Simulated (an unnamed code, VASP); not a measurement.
**AlH7 in VASP and in the unnamed code**

Contents of INCAR:

```
SYSTEM = AlH7
ALGO = Normal ; EDIFF = 1E-7
EDIFFG = -0.08 ; ENCUT = 500
GGA = PE ; GGA_COMPAT = .False.
IBRION = 2 ; ISIF = 3
ISMEAR = 0 ; LASPH = .True.
LCHARG = .False. ; LREAL = .False.
LWAVE = .False. ; NELM = 120
NELMIN = 4 ; NSW = 36
PREC = Accurate ; SIGMA = 0.2
```

Contents of KPOINTS:

```
k-points
0
Gamma
  4 4 4
  0 0 0
```

Contents of POSCAR:

```
AlH7
1.0
    0.0000000000      3.4169602700      3.4169602700
    3.4169602700      0.0000000000      3.4169602700
    3.4169602700      3.4169602700      0.0000000000
Al H
1 7
Direct
    0.5000000000      0.5000000000      0.5000000000
    0.5000000000      0.0000000000      0.0000000000
    0.0000000000      0.5000000000      0.5000000000
    0.0000000000      0.5000000000      0.0000000000
    0.5000000000      0.0000000000      0.5000000000
    0.0000000000      0.0000000000      0.5000000000
    0.5000000000      0.5000000000      0.0000000000
    0.0000000000      0.0000000000      0.0000000000
```

Input for the unnamed code:

```yaml
crystal:
  lattice:
    - [0.0, 3.41696027, 3.41696027]
    - [3.41696027, 0.0, 3.41696027]
    - [3.41696027, 3.41696027, 0.0]
  atoms:
    - { symbol: Al, position: [0.5, 0.5, 0.5] }
    - { symbol: H, position: [0.5, 0.0, 0.0] }
    - { symbol: H, position: [0.0, 0.5, 0.5] }
    - { symbol: H, position: [0.0, 0.5, 0.0] }
    - { symbol: H, position: [0.5, 0.0, 0.5] }
    - { symbol: H, position: [0.0, 0.0, 0.5] }
    - { symbol: H, position: [0.5, 0.5, 0.0] }
    - { symbol: H, position: [0.0, 0.0, 0.0] }
basis:
  ecutwfc: 420
kpoints:
  mp_grid: { grid: [4, 4, 4] }
hamiltonian:
  xc: pbe
scf:
  occupations: { method: gaussian, width: 0.2 }
  lower_state_search: "off"
output:
  forces: true
  stress: true
  eigenvalues: true
relax:
  adjacent_minimum: "off"
  f_tol: 0.08
  max_steps: 16
  cell: { stress_tol: 0.8 }
```

Alike in both runs: task relaxation of cell and atoms; functional PBE; k mesh 4 × 4 × 4; occupations gaussian, width 0.2 eV; no spin polarisation.

```csv
,VASP,unnamed code
version,VASP 6.6.1,unnamed code
potentials or method,"VASP PAW PBE potentials, release 64 (Al, H)","scalar-relativistic, plane waves, PAW"
plane-wave cutoff (eV),500,420
valence electrons in the cell,10,10
```

```tsv
	VASP	unnamed code	unnamed code less VASP
gap on the k mesh at the Fermi level, each at its own relaxed structure (eV)	none	none	-
relaxed volume (Å³/atom)	4.88	4.88	-0.004
relaxed length of the cell vector where the two differ most in proportion (Å)	3.809	3.808	-0.0010
```

A gap of «none» marks a metal or a gap that the smearing closes.

The k mesh is coarse, so the values compare programs but aren't converged. Noted on VASP's run: the volume moved by over 15 %.

Cost of the runs:

- unnamed code: 5.4 s of wall time on 1 thread of an Arm Neoverse V2, started by `dft run input.yaml --threads 1 --pin off --max-ram 2560MiB --backend cpu --events-out ev --progress --plain --runs-dir out`.

Each time is that of a single run on a shared host, so it is rough. The unnamed code's time covers its whole relaxation, of 8 steps. The unnamed code was a development build.
